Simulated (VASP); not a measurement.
# BeZn2O3 (an interface model) in VASP: a series of runs

Runs on BeZn2O3 (an interface model). Level: PBEsol. Tasks: single point.

Program: VASP 6.6.1. These are calculated values, not measurements. Logs are shortened: lines on timing, memory, paths and dates and some standing lists are left out, and cuts for length are marked.

### 1 The cell of the first run

The cell holds layers of an interface, 12 atoms: a = 3.230 Å, b = 3.230 Å, c = 14.377 Å, α = 90.00°, β = 90.00°, γ = 120.00°.

### 2 Single point, PBEsol

File INCAR:

```
ALGO = Normal ; EDIFF = 1E-6
ENCUT = 520 ; GGA = PS
GGA_COMPAT = False ; ISIF = 2
ISMEAR = -1 ; LASPH = True
LCHARG = False ; LREAL = False
LWAVE = False ; NBANDS = 56
NELM = 120 ; PREC = Accurate
SIGMA = 0.05
```

File KPOINTS:

```
k-points
0
Gamma
  6 6 1
```

File POSCAR:

```
BeZn2O3
1.0
    3.2299238636      0.0000000000      0.0000000000
   -1.6149619318      2.7971961181      0.0000000000
    0.0000000000      0.0000000000     14.3766495405
Zn Be O
4 2 6
Direct
    0.6666670000      0.3333330000      0.1902620000
    0.6666670000      0.3333330000      0.5528070000
    0.3333330000      0.6666670000      0.3716480000
    0.3333330000      0.6666670000      0.7342430000
    0.6666670000      0.3333330000      0.9010860000
    0.3333330000      0.6666670000      0.0362890000
    0.3333330000      0.6666670000      0.1475540000
    0.3333330000      0.6666670000      0.5093570000
    0.3333330000      0.6666670000      0.8722470000
    0.6666670000      0.3333330000      0.3280220000
    0.6666670000      0.3333330000      0.6905340000
    0.6666670000      0.3333330000      0.0097990000
```

Potentials or basis: VASP PAW PBE potentials, release 64 (Zn, Be, O).

Started as:

```
$ cat potpaw_PBE.64/Zn/POTCAR potpaw_PBE.64/Be/POTCAR potpaw_PBE.64/O/POTCAR > POTCAR
$ mpirun -np 1 vasp_std > vasp.out
```

OUTCAR:

```text
EDIFF = 1E-6
   ENCUT = 520
   GGA = PS
   ISIF = 2
   ISMEAR = -1
   LASPH = True
   LREAL = False
   NELM = 120
   PREC = Accurate

 ion  position               nearest neighbor table
   1  0.667  0.333  0.190-   7 1.96   7 1.96   7 1.96  10 1.98
   2  0.667  0.333  0.553-   8 1.97   8 1.97   8 1.97  11 1.98
   3  0.333  0.667  0.372-  10 1.97  10 1.97  10 1.97   8 1.98
   4  0.333  0.667  0.734-  11 1.97  11 1.97  11 1.97   9 1.98
   5  0.667  0.333  0.901-  12 1.56   9 1.91   9 1.91   9 1.91
   6  0.333  0.667  0.036-   7 1.60  12 1.90  12 1.90  12 1.90
   7  0.333  0.667  0.148-   6 1.60   1 1.96   1 1.96   1 1.96
   8  0.333  0.667  0.509-   2 1.97   2 1.97   2 1.97   3 1.98
   9  0.333  0.667  0.872-   5 1.91   5 1.91   5 1.91   4 1.98
  10  0.667  0.333  0.328-   3 1.97   3 1.97   3 1.97   1 1.98
  11  0.667  0.333  0.691-   4 1.97   4 1.97   4 1.97   2 1.98
  12  0.667  0.333  0.010-   5 1.56   6 1.90   6 1.90   6 1.90

  LATTYP: Found a hexagonal cell.
 ALAT       =     3.2299238636
 C/A-ratio  =     4.4510800092

  Lattice vectors:

 A1 = (   3.2299238636,   0.0000000000,   0.0000000000)
 A2 = (  -1.6149619318,   2.7971961181,   0.0000000000)
 A3 = (   0.0000000000,   0.0000000000,  14.3766495405)

Analysis of symmetry for initial positions (statically):
=====================================================================
 Subroutine PRICEL returns:
 Original cell was already a primitive cell.

 Routine SETGRP: Setting up the symmetry group for a
 hexagonal supercell.

 Subroutine GETGRP returns: Found  6 space group operations
 (whereof  6 operations were pure point group operations)
 out of a pool of 24 trial point group operations.

The static configuration has the point symmetry C_3v.

Analysis of symmetry for dynamics (positions and initial velocities):
=====================================================================
 Subroutine PRICEL returns:
 Original cell was already a primitive cell.

 Routine SETGRP: Setting up the symmetry group for a
 hexagonal supercell.

 Subroutine GETGRP returns: Found  6 space group operations
 (whereof  6 operations were pure point group operations)
 out of a pool of 24 trial point group operations.

[... 99 lines left out ...]
   LASPH  =      T    aspherical Exc in radial PAW
   ENCUT  =  520.0 eV  38.22 Ry    6.18 a.u.   6.01  6.01 26.73*2*pi/ulx,y,z
   NELM   =    120;   NELMIN=  2; NELMDL= -5     # of ELM steps
   EDIFF  = 0.1E-05   stopping-criterion for ELM
   LREAL  =      F    real-space projection
[... 7 lines left out ...]
   TEBEG  =    0.0;   TEEND  =   0.0 temperature during run
   PSTRESS=    0.0 pullay stress
   NELECT =      88.0000    total number of electrons
   NUPDOWN=      -1.0000    fix difference up-down
   EMIN   =  10.00;   EMAX   =-10.00  energy-range for DOS
   EFERMI =   0.00;   METHOD = LEGACY
   ISMEAR =    -1;   SIGMA  =   0.05  broadening in eV -4-tet -1-fermi 0-gaus
   EFERMI_NEDOS =   21; number of points for ismear=-14 and -15
   IALGO  =     38    algorithm
   IMIX   =      4    mixing-type and parameters
     AMIX     =   0.40;   BMIX     =  1.00
     AMIX_MAG =   1.60;   BMIX_MAG =  1.00
  volume/ion in A,a.u.               =      10.82        73.04
  Fermi-wavevector in a.u.,A,eV,Ry     =   1.437843  2.717129 28.128577  2.067392
  Thomas-Fermi vector in A             =   2.556876
   LORBIT       =      0    0 simple, 1 ext, 2 COOP (PROOUT), +10 PAW based schemes
   GGA     = PS    functional components
   LHFCALC =     F    Hartree Fock is set to
   AEXX    =    0.0000 exact exchange contribution
   IVDW    =     0    specifies the selected vdW correction
   LEPSILON=     F    determine dielectric tensor
   LRPA    =     F    only Hartree local field effects (RPA)
 non-spin polarized calculation
  energy-cutoff  :      520.00
  volume of cell :      129.89
 maximum number of plane-waves:      3552
   NGX = 13   NGY = 13   NGZ = 53

 number of electron      88.0000075 magnetization

 Free energy of the ion-electron system (eV)
  ---------------------------------------------------
  ext. energy  EPLUGINS =         0.00000000
  ---------------------------------------------------
  free energy    TOTEN  =       -66.32982678 eV

  energy without entropy =      -66.32982648  energy(sigma->0) =      -66.32982663

 E-fermi :   2.1782     XC(G=0): -10.9845

 val. band max:        1.5175212854   @ k =   0.0000   0.0000   0.0000
 cond. band min:       2.8010645704   @ k =   0.0000   0.0000   0.0000
 fundamental gap:      1.2835432850
 Fermi energy:         2.1782195982

 k-point     1 :       0.0000    0.0000    0.0000
  band No.  band energies     occupation
      1     -16.7653      2.00000
      2     -16.4491      2.00000
      3     -16.3106      2.00000
      4     -15.9682      2.00000
      5     -15.9036      2.00000
      6     -15.1821      2.00000
[... 402 lines left out ...]
     55      10.4508      0.00000
     56      10.7466      0.00000

------------------------ aborting loop because EDIFF is reached ----------------------------------------

  FORCE on cell =-STRESS in cart. coord.  units (eV):
  Direction    XX          YY          ZZ          XY          YZ          ZX
  --------------------------------------------------------------------------------------
  -------------------------------------------------------------------------------------
  Total       -8.3753094     -8.3753094      0.7458807      0.0000000      0.0000000     -0.0000000
  in kB     -103.3090949   -103.3090949      9.2004075      0.0000000      0.0000000     -0.0000000
  external PRESSURE =     -65.8059274 kB  Pullay stress =       0.0000000 kB

 VOLUME and BASIS-vectors are now :
 -----------------------------------------------------------------------------
  energy-cutoff  :      520.00
  volume of cell :      129.89
      direct lattice vectors                 reciprocal lattice vectors
     3.229923864  0.000000000  0.000000000     0.309604821  0.178750427  0.000000000
    -1.614961932  2.797196118  0.000000000     0.000000000  0.357500854  0.000000000
     0.000000000  0.000000000 14.376649541     0.000000000  0.000000000  0.069557236

 POSITION                                       TOTAL-FORCE (eV/Angst)
 -----------------------------------------------------------------------------------
      1.61496      0.93240      2.73533         0.000000      0.000000      0.009731
      1.61496      0.93240      7.94751         0.000000      0.000000     -0.002213
     -0.00000      1.86480      5.34305         0.000000      0.000000     -0.002785
     -0.00000      1.86480     10.55595         0.000000     -0.000000      0.000606
      1.61496      0.93240     12.95460         0.000000     -0.000000     -0.054070
     -0.00000      1.86480      0.52171         0.000000     -0.000000     -0.037707
     -0.00000      1.86480      2.12133        -0.000000      0.000000     -0.006493
     -0.00000      1.86480      7.32285         0.000000     -0.000000      0.001779
     -0.00000      1.86480     12.53999         0.000000     -0.000000      0.048945
      1.61496      0.93240      4.71586        -0.000000     -0.000000      0.002012
      1.61496      0.93240      9.92757        -0.000000      0.000000      0.002820
      1.61496      0.93240      0.14088        -0.000000      0.000000      0.037374
 -----------------------------------------------------------------------------------
    total drift:                               -0.000027      0.000018     -0.001075

  FREE ENERGIE OF THE ION-ELECTRON SYSTEM (eV)
  ---------------------------------------------------
  free  energy   TOTEN  =       -66.3298267806 eV

  energy  without entropy=      -66.3298264787  energy(sigma->0) =      -66.32982663
```

OSZICAR:

```text
N       E                     dE             d eps       ncg     rms          rms(c)
DAV:   1     0.999678498596E+03    0.99968E+03   -0.41454E+04   784   0.211E+03
DAV:   2     0.105616973912E+03   -0.89406E+03   -0.84086E+03   800   0.538E+02
DAV:   3    -0.636062083259E+02   -0.16922E+03   -0.16541E+03   856   0.213E+02
DAV:   4    -0.742946352923E+02   -0.10688E+02   -0.10604E+02   944   0.569E+01
DAV:   5    -0.744369907928E+02   -0.14236E+00   -0.14218E+00   904   0.703E+00    0.218E+01
DAV:   6    -0.660756106405E+02    0.83614E+01   -0.26511E+01  1312   0.684E+01    0.132E+01
DAV:   7    -0.664675115833E+02   -0.39190E+00   -0.71223E+00   912   0.162E+01    0.822E+00
DAV:   8    -0.664916858135E+02   -0.24174E-01   -0.21297E+00  1184   0.110E+01    0.283E+00
DAV:   9    -0.663241735056E+02    0.16751E+00   -0.52089E-01  1280   0.881E+00    0.851E-01
DAV:  10    -0.663301334067E+02   -0.59599E-02   -0.23179E-01   952   0.262E+00    0.310E-01
DAV:  11    -0.663297101718E+02    0.42323E-03   -0.14071E-02   992   0.125E+00    0.142E-01
DAV:  12    -0.663297392190E+02   -0.29047E-04   -0.21983E-03  1128   0.548E-01    0.624E-02
DAV:  13    -0.663298172899E+02   -0.78071E-04   -0.40387E-04  1112   0.175E-01    0.383E-02
DAV:  14    -0.663298239249E+02   -0.66350E-05   -0.14506E-04  1152   0.135E-01    0.126E-02
DAV:  15    -0.663298271805E+02   -0.32556E-05   -0.60553E-05  1000   0.569E-02    0.113E-02
DAV:  16    -0.663298264689E+02    0.71164E-06   -0.13123E-05  1088   0.661E-02    0.505E-03
DAV:  17    -0.663298267806E+02   -0.31173E-06   -0.43828E-06   792   0.209E-02
   1 F= -.66329827E+02 E0= -.66329827E+02  d E =-.301875E-06
```

stdout:

```text
POSCAR found type information on POSCAR ZnBeO
 POSCAR found :  3 types and      12 ions
 scaLAPACK will be used
 -----------------------------------------------------------------------------
|                                                                             |
|                                                                             |
|     You enforced a specific xc type in the INCAR file but a different       |
|     I HOPE YOU KNOW WHAT YOU ARE DOING!                                     |
|                                                                             |
 -----------------------------------------------------------------------------

 LDA part: xc-table for (Slater+PW92), standard interpolation
 POSCAR, INCAR and KPOINTS ok, starting setup
 FFT: planning ... GRIDC
 FFT: planning ... GRID_SOFT
 FFT: planning ... GRID
 WAVECAR not read
 entering main loop
```

It took 63 s on 1 thread of Intel Xeon (Emerald Rapids), shared host; peak memory 0.25 GiB.

What came out:

```yaml
Free_energy: -66.3298 eV
Pressure: -6.6 GPa
Largest_force: 0.054 eV/Å
Band_gap_on_the_k_mesh: 1.28 eV
```

Forces on the atoms (eV/Å):
```
Zn   0.000  0.000  0.010
Zn   0.000  0.000 -0.002
Zn   0.000  0.000 -0.003
Zn   0.000  0.000  0.001
Be   0.000  0.000 -0.054
Be   0.000  0.000 -0.038
O    0.000  0.000 -0.006
O    0.000  0.000  0.002
O    0.000  0.000  0.049
O    0.000  0.000  0.002
O    0.000  0.000  0.003
O    0.000  0.000  0.037
```

Caveat: the k points lie up to 0.44 Å⁻¹ apart; the PAW data sets were made with another functional, which shifts forces and pressure a little.

### 3 Single point, PBEsol

INCAR is that of step 2.

KPOINTS is that of step 2.

POSCAR: that of step 2 with these lines changed.

```diff
@@ -4,3 +4,3 @@
    -1.6149619318      2.7971961181      0.0000000000
-    0.0000000000      0.0000000000     14.3766495405
+    0.0000000000      0.0000000000     14.3766494037
 Zn Be O
```

Potentials or basis: VASP PAW PBE potentials, release 64 (Zn, Be, O).

Started as:

```
$ cat potpaw_PBE.64/Zn/POTCAR potpaw_PBE.64/Be/POTCAR potpaw_PBE.64/O/POTCAR > POTCAR
$ mpirun -np 1 vasp_std > vasp.out
```

Run time: 65 s. Hardware: 1 thread of Intel Xeon 8481C, shared host; peak memory 0.25 GiB.

It converged, with:

```
Free energy            : -66.3298 eV
Pressure               : -6.6 GPa
Largest force          : 0.054 eV/Å
Band gap on the k mesh : 1.28 eV
```

Forces on the atoms (eV/Å):
```
Zn   0.000  0.000  0.010
Zn   0.000  0.000 -0.002
Zn   0.000  0.000 -0.003
Zn   0.000  0.000  0.001
Be   0.000  0.000 -0.054
Be   0.000  0.000 -0.038
O    0.000  0.000 -0.006
O    0.000  0.000  0.002
O    0.000  0.000  0.049
O    0.000  0.000  0.002
O    0.000  0.000  0.003
O    0.000  0.000  0.037
```

Stress tensor (GPa, compression positive):
```
-10.33   0.00   0.00
  0.00 -10.33   0.00
  0.00   0.00   0.92
```

Levels at points of the mesh, in eV from the valence-band top:
| k point | band 41 | band 42 | band 43 | band 44 | band 45 | band 46 | band 47 | band 48 |
| --- | --- | --- | --- | --- | --- | --- | --- | --- |
| (0.00, 0.00, 0.00) | -0.23 | -0.23 | 0.00 | 0.00 | 1.28 | 2.73 | 3.53 | 5.00 |
| (0.50, 0.00, 0.00) | -1.25 | -1.15 | -0.94 | -0.86 | 5.40 | 5.55 | 6.17 | 6.46 |

Caveat: the k points lie up to 0.44 Å⁻¹ apart; the PAW data sets were made with another functional, which shifts forces and pressure a little.
